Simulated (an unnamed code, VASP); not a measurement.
## CdS in VASP and in the unnamed code

File POSCAR:

```
CdS
1.0
    4.2611695877      0.0000000000      0.0000000000
   -2.1305847939      3.6902811128      0.0000000000
    0.0000000000      0.0000000000      5.8041729400
Cd S
1 1
Direct
    0.0000000000      0.0000000000      0.4426919200
    0.6666666667      0.3333333333      0.4343080800
```

The input INCAR.step1:

```
SYSTEM = CdS
ALGO = Normal ; EDIFF = 1E-5
ENCUT = 520 ; GGA = PE
ISIF = 2 ; ISMEAR = -1
LASPH = .True. ; LCHARG = .False.
LREAL = .False. ; LWAVE = .True.
NBANDS = 16 ; NELM = 60
PREC = Accurate ; SIGMA = 0.05
```

Contents of INCAR.step2:

```
SYSTEM = CdS
AEXX = 0.25 ; ALGO = Normal
EDIFF = 1E-6 ; ENCUT = 520
GGA = PS ; ISIF = 2
ISMEAR = -1 ; ISTART = 1
LASPH = .True. ; LCHARG = .False.
LHFCALC = .True. ; LREAL = .False.
LWAVE = .False. ; NBANDS = 16
NELM = 60 ; PREC = Accurate
PRECFOCK = Normal ; SIGMA = 0.05
```

KPOINTS

```
k-points
0
Gamma
  4 4 3
  0 0 0
```

input

```
crystal:
  lattice:
    - [4.2611695877, 0.0, 0.0]
    - [-2.1305847939, 3.6902811128, 0.0]
    - [0.0, 0.0, 5.80417294]
  atoms:
    - { symbol: Cd, position: [0.0, 0.0, 0.44269192] }
    - { symbol: S, position: [0.6666666667, 0.3333333333, 0.43430808] }
hamiltonian:
  xc: { exchange: pbesol, correlation: pbesol, exx: { coeff: 0.25 } }
  pseudopotentials: { kind: paw }
kpoints:
  mp_grid: { grid: [4, 4, 3] }
  band_path:
    path:
      - [[0.0, 0.0, 0.0], [0.5, 0.0, 0.0], [0.3333333333, 0.3333333333, 0.0], [0.0, 0.0, 0.0], [0.0, 0.0, 0.5], [0.5, 0.0, 0.5], [0.3333333333, 0.3333333333, 0.5], [0.0, 0.0, 0.5]]
      - [[0.5, 0.0, 0.5], [0.5, 0.0, 0.0]]
      - [[0.3333333333, 0.3333333333, 0.0], [0.3333333333, 0.3333333333, 0.5]]
    npoints: 4
scf:
  occupations: { method: fermi_dirac, width: 0.05 }
  n_extra_bands: 6
output:
  forces: true
  stress: true
  eigenvalues: true
  fatbands: false
  write_density: true
  write_potential: true
  elf: true
  volumetric_format: npy
```

Alike in both runs: functional PBEsol-based global hybrid with a share of 0.25 of exact exchange; k mesh 4 × 4 × 3; occupations fermi-dirac, width 0.05 eV; no spin polarisation.

```csv
,VASP,unnamed code
version,VASP 6.6.1,unnamed code
potentials or method,"VASP PAW PBE potentials, release 64 (Cd, S)",unnamed-code PAW
plane-wave cutoff (eV),520,420
valence electrons in the cell,18,26
task,single point,band structure
```

The unnamed code gave:

| Item | Value |
| --- | --- |
| gap on the k mesh at the Fermi level (eV) | 3.12 |
| least direct gap on the mesh (eV) | 3.13 |
| pressure (GPa) | -1.7 |
| traceless stress, the component that is largest in VASP (GPa) | 1.70 |
| rms of the force components (eV/Å) | 0.016 |

Problem. Which values does VASP return?

Solution. gap on the k mesh at the Fermi level (eV): 3.16; least direct gap on the mesh (eV): 3.16; pressure (GPa): -1.6; traceless stress, the component that is largest in VASP (GPa): 1.58; rms of the force components (eV/Å): 0.014.

VASP's potentials were made for PBE, not for PBEsol-based global hybrid. Atom by atom the forces differ by 0.002 eV/Å (rms over components). VASP's potentials hold 18 valence electrons a cell and the unnamed code's 26, so a difference there can come from the potentials and not from the codes.

The k mesh is coarse, so the values compare programs but aren't converged.

Cost of the runs:

|  | VASP | unnamed code |
| --- | --- | --- |
| wall time | not given | 22 s |
| run on | 1 core | 2 threads |
| processor | Intel Xeon Platinum 8488C (Sapphire Rapids) | AMD EPYC 7R13 (Zen 3) |
| GPUs | none | 1 NVIDIA H100 GPU |
| launch command | `mpirun -np 1 vasp_std > vasp.out` | not recorded |

Each time is that of a single run on a host shared with other jobs, which can slow it. A run may also have computed things that aren't shown. The unnamed code was a development build.
